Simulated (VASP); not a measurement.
# Al (P6_3/mmc) in VASP: a series of runs

Runs on Al. Level: PBE+D3(BJ). Tasks: single point.

Everything below comes from runs of VASP 6.6.1. Logs are shortened: lines on timing, memory, paths and dates and some standing lists are left out, and cuts for length are marked.

### Step 1. The cell of the first run

The structure is hexagonal, space group P6_3/mmc (No. 194). The conventional cell has a = 2.893 Å, b = 2.893 Å, c = 10.838 Å, α = 90.00°, β = 90.00°, γ = 120.00°. Within 3.8 Å of Al (site symmetry -3m) lie 12 Al at 2.89 to 3.18 Å. Al (site symmetry -6m2) has 12 Al at 2.89 to 3.18 Å within 3.8 Å.

This isn't the form of Al at room conditions, which is fcc.

### Step 2. Single point, PBE+D3(BJ)

INCAR reads:

```
ALGO     = Fast           # electronic algorithm
EDIFF    = 1E-7           # SCF threshold, eV
ENCUT    = 520            # plane-wave cutoff, eV
GGA      = PE             # functional
ISIF     = 2              # what is computed and relaxed
ISMEAR   = 0              # smearing method
IVDW     = 12             # dispersion correction
LASPH    = True           # aspherical terms in the spheres
LCHARG   = False          # write CHGCAR
LREAL    = False          # projectors in reciprocal space
LWAVE    = False          # write WAVECAR
NBANDS   = 14             # bands
NELM     = 80             # most SCF steps
PREC     = Accurate       # precision mode
SIGMA    = 0.15           # smearing width, eV
```

KPOINTS reads:

```
k-points
0
Gamma
  18 18 4
```

POSCAR reads:

```
Al
1.0
    2.8932000000      0.0000000000      0.0000000000
   -1.4466000000      2.5055846982      0.0000000000
    0.0000000000      0.0000000000     10.8379000000
Al
4
Direct
    0.0000000000      0.0000000000      0.0000000000
    0.3333333333      0.6666666667      0.2500000000
    0.0000000000      0.0000000000      0.5000000000
    0.6666666667      0.3333333333      0.7500000000
```

Potentials or basis: VASP PAW PBE potentials, release 64 (Al).

Command:

```bash
> cat potpaw_PBE.64/Al/POTCAR > POTCAR
> mpirun -np 1 vasp_std > vasp.out
```

OUTCAR:

```text
EDIFF = 1E-7
   ENCUT = 520
   GGA = PE
   ISIF = 2
   ISMEAR = 0
   IVDW = 12
   LASPH = True
   LREAL = False
   NELM = 80
   PREC = Accurate
 IVDW          = 12

 ion  position               nearest neighbor table
   1  0.000  0.000  0.000-   2 3.18   4 3.18   2 3.18   4 3.18   4 3.18   2 3.18
   2  0.333  0.667  0.250-   1 3.18   3 3.18   1 3.18   3 3.18   1 3.18   3 3.18
   3  0.000  0.000  0.500-   2 3.18   4 3.18   2 3.18   4 3.18   4 3.18   2 3.18
   4  0.667  0.333  0.750-   1 3.18   3 3.18   1 3.18   3 3.18   1 3.18   3 3.18

  LATTYP: Found a hexagonal cell.
 ALAT       =     2.8932000000
 C/A-ratio  =     3.7459905986

  Lattice vectors:

 A1 = (   2.8932000000,   0.0000000000,   0.0000000000)
 A2 = (  -1.4466000000,   2.5055846982,   0.0000000000)
 A3 = (   0.0000000000,   0.0000000000,  10.8379000000)

Analysis of symmetry for initial positions (statically):
=====================================================================
 Subroutine PRICEL returns:
 Original cell was already a primitive cell.

 Routine SETGRP: Setting up the symmetry group for a
 hexagonal supercell.

 Subroutine GETGRP returns: Found 24 space group operations
 (whereof 12 operations were pure point group operations)
 out of a pool of 24 trial point group operations.

The static configuration has the point symmetry D_3d.
 The point group associated with its full space group is D_6h.

Analysis of symmetry for dynamics (positions and initial velocities):
=====================================================================
 Subroutine PRICEL returns:
 Original cell was already a primitive cell.

 Routine SETGRP: Setting up the symmetry group for a
 hexagonal supercell.

 Subroutine GETGRP returns: Found 24 space group operations
 (whereof 12 operations were pure point group operations)
 out of a pool of 24 trial point group operations.

The dynamic configuration has the point symmetry D_3d.
 The point group associated with its full space group is D_6h.

 Subroutine INISYM returns: Found 24 space group operations
 (whereof 12 operations are pure point group operations),
 and found     1 'primitive' translations

----------------------------------------------------------------------------------------

                                     Primitive cell

  volume of cell :      78.5656

  direct lattice vectors                    reciprocal lattice vectors
     2.893200000  0.000000000  0.000000000     0.345638048  0.199554220  0.000000000
    -1.446600000  2.505584698  0.000000000     0.000000000  0.399108440  0.000000000
     0.000000000  0.000000000 10.837900000     0.000000000  0.000000000  0.092268797

  length of vectors
     2.893200000  2.893200000 10.837900000     0.399108440  0.399108440  0.092268797

  position of ions in fractional coordinates (direct lattice)
     0.000000000  0.000000000  0.000000000
     0.333333333  0.666666667  0.250000000
     0.000000000  0.000000000  0.500000000
     0.666666667  0.333333333  0.750000000

  ion indices of the primitive-cell ions
   primitive index   ion index
                 1           1
                 2           2
                 3           3
                 4           4

----------------------------------------------------------------------------------------

 KPOINTS: k-points

Automatic generation of k-mesh.
 Grid dimensions read from file:
 generate k-points for:   18   18    4

 Generating k-lattice:

  Cartesian coordinates                     Fractional coordinates (reciprocal lattice)
     0.019202114  0.011086346  0.000000000     0.055555556  0.000000000  0.000000000
     0.000000000  0.022172691  0.000000000     0.000000000  0.055555556  0.000000000
     0.000000000  0.000000000  0.023067199     0.000000000  0.000000000  0.250000000

  Length of vectors
     0.022172691  0.022172691  0.023067199

  Shift w.r.t. Gamma in fractional coordinates (k-lattice)
     0.000000000  0.000000000  0.000000000

 Subroutine IBZKPT returns following result:
 ===========================================

 Found    111 irreducible k-points:

 Following reciprocal coordinates:
            Coordinates               Weight
  0.000000  0.000000  0.000000      1.000000
  0.055556  0.000000  0.000000      6.000000
  0.111111  0.000000  0.000000      6.000000
  0.166667 -0.000000  0.000000      6.000000
  0.222222 -0.000000  0.000000      6.000000
  0.277778 -0.000000  0.000000      6.000000
[... 16 lines left out ...]
  0.333333  0.111111  0.000000     12.000000
  0.388889  0.111111  0.000000     12.000000
 [... further k-points ...]
   k-points           NKPTS =    111   k-points in BZ     NKDIM =    111   number of bands    NBANDS=     14
   number of dos      NEDOS =    301   number of ions     NIONS =      4
   total plane-waves  NPLWV =  48384
   dimension x,y,z NGX =    24 NGY =   24 NGZ =   84
   dimension x,y,z NGXF=    48 NGYF=   48 NGZF=  168
   ions per type =               4
   NGX,Y,Z   is equivalent  to a cutoff of  13.79, 13.79, 12.89 a.u.
   NGXF,Y,Z  is equivalent  to a cutoff of  27.58, 27.58, 25.77 a.u.
 SYSTEM =  unknown system
   PREC   = accura    normal or accurate (medium, high low for compatibility)
   ISTART =      0    job   : 0-new  1-cont  2-samecut
   ICHARG =      2    charge: 1-file 2-atom 10-const
   ISPIN  =      1    spin polarized calculation?
   LNONCOLLINEAR =      F non collinear calculations
   LSORBIT =      F    spin-orbit coupling
   LASPH  =      T    aspherical Exc in radial PAW
   ENCUT  =  520.0 eV  38.22 Ry    6.18 a.u.   5.38  5.38 20.15*2*pi/ulx,y,z
   NELM   =     80;   NELMIN=  2; NELMDL= -5     # of ELM steps
   EDIFF  = 0.1E-06   stopping-criterion for ELM
   LREAL  =      F    real-space projection
   EDIFFG = 0.1E-05   stopping-criterion for IOM
   NSW    =      0    number of steps for IOM
   IBRION =     -1    ionic relax: 0-MD 1-quasi-New 2-CG
   NFREE  =      0    steps in history (QN), initial steepest desc. (CG)
   ISIF   =      2    stress and relaxation
   ISYM   =      2    0-nonsym 1-usesym 2-fastsym
   POTIM  = 0.5000    time-step for ionic-motion
   TEBEG  =    0.0;   TEEND  =   0.0 temperature during run
   PSTRESS=    0.0 pullay stress
   NELECT =      12.0000    total number of electrons
   NUPDOWN=      -1.0000    fix difference up-down
   EMIN   =  10.00;   EMAX   =-10.00  energy-range for DOS
   EFERMI =   0.00;   METHOD = LEGACY
   ISMEAR =     0;   SIGMA  =   0.15  broadening in eV -4-tet -1-fermi 0-gaus
   EFERMI_NEDOS =   21; number of points for ismear=-14 and -15
   IALGO  =     68    algorithm
   IMIX   =      4    mixing-type and parameters
     AMIX     =   0.40;   BMIX     =  1.00
     AMIX_MAG =   1.60;   BMIX_MAG =  1.00
  volume/ion in A,a.u.               =      19.64       132.55
  Fermi-wavevector in a.u.,A,eV,Ry     =   0.875100  1.653699 10.419342  0.765800
  Thomas-Fermi vector in A             =   1.994724
   LORBIT       =      0    0 simple, 1 ext, 2 COOP (PROOUT), +10 PAW based schemes
   GGA     = PE    functional components
   LHFCALC =     F    Hartree Fock is set to
   AEXX    =    0.0000 exact exchange contribution
   IVDW    =    12    specifies the selected vdW correction
   LEPSILON=     F    determine dielectric tensor
   LRPA    =     F    only Hartree local field effects (RPA)
 non-spin polarized calculation
 RMM-DIIS sequential band-by-band and
 Gauss-broadening in eV      SIGMA  =   0.15
  energy-cutoff  :      520.00
  volume of cell :       78.57
 maximum number of plane-waves:      2164
 NGX is ok and might be reduce to    24

 number of electron      12.0000000 magnetization

 Free energy of the ion-electron system (eV)
  ---------------------------------------------------
  ext. energy  EPLUGINS =         0.00000000
  ---------------------------------------------------
  free energy    TOTEN  =       -14.48395869 eV

  energy without entropy =      -14.46417139  energy(sigma->0) =      -14.47406504

 E-fermi :   6.2445     XC(G=0):  -9.5689

 val. band max:        6.2364466177   @ k =   0.5000  -0.0000   0.0000
 cond. band min:       6.2570782899   @ k =   0.2778   0.2778   0.0000
 fundamental gap:      0.0206316722
 Fermi energy:         6.2445309245

 k-point     1 :       0.0000    0.0000    0.0000
  band No.  band energies     occupation
      1      -3.7119      2.00000
      2      -2.4773      2.00000
      3      -2.4682      2.00000
      4       0.6478      2.00000
      5       1.8965      2.00000
      6       7.3035      0.00000
      7       7.3075      0.00000
      8      14.9648      0.00000
      9      15.3312      0.00000
     10      17.5839      0.00000
     11      17.5839      0.00000
     12      17.7671      0.00000
     13      17.7671      0.00000
     14      18.6213      0.00000

 k-point     2 :       0.0556    0.0000    0.0000
  band No.  band energies     occupation
      1      -3.6391      2.00000
      2      -2.4049      2.00000
      3      -2.3958      2.00000
      4       0.7199      2.00000
      5       1.9655      2.00000
      6       7.3699      0.00000
      7       7.3742      0.00000
      8      15.0152      0.00000
      9      15.2855      0.00000
     10      16.0579      0.00000
     11      16.6186      0.00000
     12      17.0685      0.00000
     13      17.0935      0.00000
     14      17.6389      0.00000
[... 343 lines left out ...]
      1       0.0288      2.00000
      2       1.2365      2.00000
      3       1.2436      2.00000
      4       4.2189      2.00000
      5       5.1742      2.00000
      6       5.4165      2.00000
      7       6.3182      0.48731
      8       6.3246      0.45022
      9       9.1282      0.00000
     10       9.9594      0.00000
     11      10.2734      0.00000
     12      10.6516      0.00000
     13      11.0389      0.00000
     14      11.2393      0.00000

 k-point    24 :       0.3889    0.1111    0.0000
  band No.  band energies     occupation
      1       1.0900      2.00000
      2       2.2852      2.00000
      3       2.2885      2.00000
      4       3.5841      2.00000
      5       4.7634      2.00000
      6       4.7907      2.00000
      7       5.5022      2.00000
      8       6.5402      0.00532
      9       7.8162      0.00000
     10       9.0013      0.00000
     11       9.8207      0.00000
     12      10.8247      0.00000
     13      11.0138      0.00000
     14      11.8479      0.00000

 [... further k-points ...]

------------------------ aborting loop because EDIFF is reached ----------------------------------------

 Edisp (eV)   -1.12576

 E8    (eV) :    -0.5032

  FORCE on cell =-STRESS in cart. coord.  units (eV):
  Direction    XX          YY          ZZ          XY          YZ          ZX
  --------------------------------------------------------------------------------------
  -------------------------------------------------------------------------------------
  Total      -4.46867    -4.46867    -5.86025     0.00000     0.00000    -0.00000
  in kB     -91.12882   -91.12882  -119.50727     0.00000     0.00000    -0.00000
  external pressure =     -100.59 kB  Pullay stress =        0.00 kB

 VOLUME and BASIS-vectors are now :
 -----------------------------------------------------------------------------
  energy-cutoff  :      520.00
  volume of cell :       78.57
      direct lattice vectors                 reciprocal lattice vectors
     2.893200000  0.000000000  0.000000000     0.345638048  0.199554220  0.000000000
    -1.446600000  2.505584698  0.000000000     0.000000000  0.399108440  0.000000000
     0.000000000  0.000000000 10.837900000     0.000000000  0.000000000  0.092268797

 POSITION                                       TOTAL-FORCE (eV/Angst)
 -----------------------------------------------------------------------------------
      0.00000      0.00000      0.00000         0.000000      0.000000     -0.000000
     -0.00000      1.67039      2.70947        -0.000000      0.000000      0.000000
      0.00000      0.00000      5.41895         0.000000      0.000000     -0.000000
      1.44660      0.83519      8.12843         0.000000     -0.000000      0.000000
 -----------------------------------------------------------------------------------
    total drift:                               -0.000000      0.000000      0.000000

  FREE ENERGIE OF THE ION-ELECTRON SYSTEM (eV)
  ---------------------------------------------------
  free  energy   TOTEN  =       -15.6097201875 eV

  energy  without entropy=      -15.5899328918  energy(sigma->0) =      -15.59982654
```

It took 2.4 min on 1 thread of Intel Xeon Platinum 8259CL at 2.50GHz (Skylake/Cascade Lake), shared host; peak memory 0.26 GiB.

Results:

```yaml
Free_energy: -15.6097 eV
Pressure: -10.1 GPa
Band_gap_on_the_k_mesh: zero (bands 6 and 7 overlap by 3.80 eV)
Dispersion_energy_per_atom: -0.281 eV
```

Caveat: the cell stands under tension.

(Part 1 of 2 ends here.)

The gap in the log of VASP goes by the Fermi energy; the results here count the filled bands.